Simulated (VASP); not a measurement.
# AcAs: relaxation of shape and atoms at fixed volume with PBEsol

The system is AcAs.

```
Ac As
1.0
     4.35332    0.00000    0.00000
    -2.17666    3.77009    0.00000
     0.00000    0.00000    3.98829
Ac As
1 1
Direct
  0.00000 0.00000 0.00000
  0.66667 0.33333 0.50000
```

```
Program                : VASP 6.6.1
Task                   : relaxation of shape and atoms at fixed volume
Functional             : PBEsol
Potentials or basis    : VASP PAW PBE potentials, release 64 (Ac, As)
Cutoff                 : 600 eV
k mesh                 : 8 × 8 × 8
Occupations            : gaussian, width 0.05 eV
Spin                   : no spin polarisation
Dipole correction      : no
Further INCAR settings : ALGO = Fast; EDIFF = 1e-07; IBRION = 2; EDIFFG = -0.01; NSW = 60; ISIF = 4
```

```yaml
Energy_gained_by_relaxing: 0.0 meV/atom
Ionic_steps: 2
Pressure_after_relaxing: -1.0 GPa
Band_gap_on_the_k_mesh: 0.08 eV (least direct gap 0.18 eV)
```

Final structure:
```cif
data_structure
_symmetry_space_group_name_H-M 'P 1'
_symmetry_Int_Tables_number 1
_cell_length_a 4.3563
_cell_length_b 4.3563
_cell_length_c 3.9828
_cell_angle_alpha 90.000
_cell_angle_beta 90.000
_cell_angle_gamma 120.000
_cell_volume 65.46
loop_
_atom_site_label
_atom_site_type_symbol
_atom_site_fract_x
_atom_site_fract_y
_atom_site_fract_z
_atom_site_occupancy
Ac1 Ac 0.00000 0.00000 0.00000 1
As1 As 0.66667 0.33333 0.50000 1
```

Levels at points of the mesh, in eV from the valence-band top:
```
           k point  band 4  band 5  band 6  band 7  band 8  band 9  band 10  band 11  band 12
(0.00, 0.00, 0.00)  -14.41  -10.09   -1.05   -1.05   -0.18    0.40     1.32     3.87     3.87
(0.50, 0.00, 0.00)  -14.32   -8.99   -3.07   -0.76   -0.27    0.08     3.77     4.14     4.36
(0.00, 0.00, 0.50)  -14.48   -8.55   -3.79   -0.73   -0.73    1.97     1.97     3.04     3.04
(0.50, 0.00, 0.50)  -14.60   -9.29   -2.41   -1.67   -1.65    1.78     3.73     4.68     5.27
```

Wall time 45 s on 1 thread of Intel(R) Xeon(R) 6975P-C (Granite Rapids), on a shared host, peak memory 0.26 GiB.

Caveat: the PAW data sets were made with another functional, which shifts forces and pressure a little; spin-orbit coupling is left out, which moves the levels of the heavy elements. A k mesh can miss the band edges.
